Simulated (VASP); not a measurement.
Set up this calculation in VASP 6.6.1, as the native input.

```yaml
Task: single point
Functional: PBE
Potentials_or_basis: VASP PAW PBE potentials, release 64 (Na_pv, Ta_pv, O)
Cutoff: 520 eV
k_mesh: 1 × 1 × 1
Occupations: fermi-dirac, width 0.05 eV
Spin: no spin polarisation
Dipole_correction: no
Further_INCAR_settings: LREAL = Auto; ALGO = Normal; EDIFF = 1e-06; NBANDS = 166
```

The structure of Na7Ta8O24 (a cell with a defect) lies in POSCAR:

```
Na7Ta8O24
1.0
    0.0000000000      8.0102090000      5.6441830000
    5.7149840000      0.0000000000      5.6441830000
    5.7149840000      8.0102090000      0.0000000000
Na Ta O
7 8 24
Direct
    0.8309919083      0.1883584565      0.3632091419
    0.6352449514      0.3774259701      0.0901168962
    0.0218429826      0.4108325703      0.6494503632
    0.3967485301      0.0955990780      0.8435811542
    0.3616608764      0.6112877328      0.8904662529
    0.0224859364      0.9401688890      0.6383832120
    0.8835766798      0.6407183334      0.3270534049
   -0.0086064833      0.0004033475     -0.0252503112
    0.2381972744      0.7654909476      0.2324646022
    0.0071469606      0.5109439659     -0.0430511424
    0.1986180970      0.2640175050      0.2562639167
    0.4624517458      0.4990514513      0.4792714976
    0.7113604011      0.2763644831      0.7496751349
    0.4729986415     -0.0148455306      0.4813210273
    0.7053129606      0.7723145365      0.7373834784
    0.1022913339      0.8692221695      0.0966423019
    0.3853066123      0.6353548369      0.3069225168
    0.2899375154      0.1029802904      0.3924541675
    0.0927500354      0.4439972671      0.1002037315
    1.0357945636      0.2379415998     -0.0699271312
    0.2240599718      0.5059482508      0.2246049756
    0.7261434183      1.0289733098      0.1789390833
    0.9587047412      0.2353741893      0.4699471205
    0.4966556739      0.2518494684      0.4318094884
    0.2549266749      0.0095402993      0.1771968814
    0.7584421669      0.4731444064      0.1860525398
    0.4813767961      0.2654451974     -0.0398277679
    0.5424419559      0.4145964676      0.6308482791
    0.8511716348      0.1748936080      0.8424670705
    0.8402741210      0.6158622233      0.8285337715
    0.6319078852      0.8725082544      0.5573120216
    0.5269760380      0.7577271688      0.4170442741
    0.6946523254      1.0087651577      0.7298048891
    0.2104563851      0.5148213034      0.6753132621
    0.4522257035      0.7582063466      0.9413084727
    0.0064619165      0.7580419984      0.9029775250
    0.7113597177      0.5333376991      0.7022738092
    0.2496741726     -0.0327074300      0.7156314767
   -0.0179793134      0.7640926127      0.4664445157
```

The input as run:

INCAR

```
SYSTEM = Na7Ta8O24
PREC = Accurate ; ENCUT = 520
EDIFF = 1E-6 ; ISMEAR = -1
SIGMA = 0.05 ; LREAL = Auto
LASPH = .True. ; NELM = 120
ALGO = Normal ; ISIF = 2
LWAVE = .False. ; LCHARG = .False.
GGA = PE ; NBANDS = 166
GGA_COMPAT = .False.
```

KPOINTS

```
regular mesh
0
Gamma
  1 1 1
  0 0 0
```

Potentials or basis: VASP PAW PBE potentials, release 64 (Na_pv, Ta_pv, O).

Command:

```sh
$ cat potpaw_PBE.64/Na_pv/POTCAR potpaw_PBE.64/Ta_pv/POTCAR potpaw_PBE.64/O/POTCAR > POTCAR
$ mpirun -np 1 vasp_gam > vasp.out
```

It gave:

The pressure is -0.7 GPa, the largest force is 3.357 eV/Å and the band gap on the k mesh is zero (an odd number of electrons rules out a gap without spin polarisation).

Caveat: the k points lie up to 0.88 Å⁻¹ apart, too coarse for converged energies and pressures of a metal; spin-orbit coupling is left out, which moves the levels of the heavy elements; an odd number of electrons without spin polarisation forces a metal; a magnetic or distorted state may lie lower.

It took 7.6 min on 1 thread of Intel Xeon 8481C, on a shared host, peak memory 0.72 GiB.
